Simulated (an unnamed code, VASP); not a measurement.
## One calculation of Mg32O31, two programs

```
Mg O
1.0
     8.82240    0.00000    0.00000
     0.00000    8.82240    0.00000
     0.00000    0.00000    8.82240
Mg O
32 31
Direct
  0.49937 0.00020 0.99981
  0.74875 0.24949 0.99977
  0.74925 0.99958 0.24970
  0.99926 0.00171 0.99976
  0.24997 0.24953 0.99997
  0.49948 0.49884 0.99982
  0.74713 0.74949 0.99984
  0.24943 0.99971 0.24976
  0.49952 0.24955 0.24915
  0.74942 0.49942 0.24978
  0.49946 0.00181 0.49988
  0.74725 0.24957 0.49988
  0.74919 0.99956 0.74988
  0.99933 0.49725 0.99988
  0.25150 0.74952 0.99994
  0.99932 0.24949 0.24764
  0.24946 0.49937 0.24988
  0.49923 0.74951 0.24774
  0.99931 0.00854 0.49996
  0.25164 0.24942 0.49987
  0.49942 0.49729 0.49985
  0.74036 0.74949 0.49980
  0.24949 0.99964 0.75007
  0.49944 0.24950 0.75050
  0.74930 0.49950 0.74987
  0.99945 0.74960 0.24087
  0.99947 0.49044 0.49997
  0.25831 0.74958 0.50001
  0.99934 0.24944 0.75213
  0.24954 0.49943 0.75010
  0.49937 0.74952 0.75210
  0.99937 0.74948 0.75880
  0.74949 0.24962 0.24998
  0.99939 0.49909 0.24934
  0.99935 0.24954 0.49988
  0.24930 0.24958 0.24985
  0.49939 0.49957 0.24994
  0.74895 0.74956 0.24947
  0.99935 0.00014 0.24931
  0.49947 0.24960 0.49997
  0.74891 0.49901 0.49988
  0.74940 0.24964 0.74991
  0.99937 0.49912 0.75037
  0.99933 0.24960 0.99990
  0.24988 0.74960 0.24944
  0.49947 0.99961 0.24996
  0.24982 0.49901 0.49991
  0.49940 0.74960 0.49988
  0.74897 0.00010 0.49993
  0.24936 0.24963 0.74991
  0.49940 0.49965 0.74985
  0.74879 0.74963 0.75041
  0.99934 0.00019 0.75050
  0.49947 0.24970 0.99992
  0.74950 0.49967 0.99989
  0.99945 0.74970 0.99980
  0.24995 0.00013 0.49991
  0.25004 0.74966 0.75044
  0.49949 0.99962 0.74995
  0.24941 0.49969 0.99994
  0.49935 0.74961 0.99994
  0.74942 0.99963 0.99990
  0.24945 0.99969 0.99990
```

Alike in both runs: functional PBE; dispersion D3(BJ); k mesh 1 × 1 × 1; occupations gaussian, width 0.05 eV; no spin polarisation.

The unnamed code relaxed the structure, and its values are those at the end. VASP's run is a single point on that final structure, the one shown.

```csv
,VASP,unnamed code
version,VASP 6.6.1,unnamed code
potentials or method,"VASP PAW PBE potentials, release 64 (Mg, O)","scalar-relativistic, plane waves, PAW"
plane-wave cutoff (eV),520,420
valence electrons in the cell,250,506
```

VASP gave:

* rms of the force components (eV/Å): 0.008

**Question.** What did the unnamed code give for the same quantities?

**Answer.** rms of the force components (eV/Å): 0.006.

VASP's potentials hold 250 valence electrons a cell and the unnamed code's 506, so a difference there can come from the potentials and not from the codes.

Time and hardware:

|  | unnamed code | VASP |
| --- | --- | --- |
| wall time | 15 s | not given |
| run on | 4 threads | 1 core |
| processor | Arm Neoverse V1 | Intel Xeon Platinum 8488C (Sapphire Rapids) |
| launch command | `dft run input.yaml --threads 4 --pin off --max-ram 10240MiB --backend cpu --events-out ev --progress --plain --runs-dir out` | `mpirun -np 1 vasp_gam > vasp.out` |

Each run was timed once on a host shared with other jobs, which can slow it. The unnamed code's time covers its whole relaxation, of 4 steps. The unnamed code was a development build. These times show the scale of the cost.
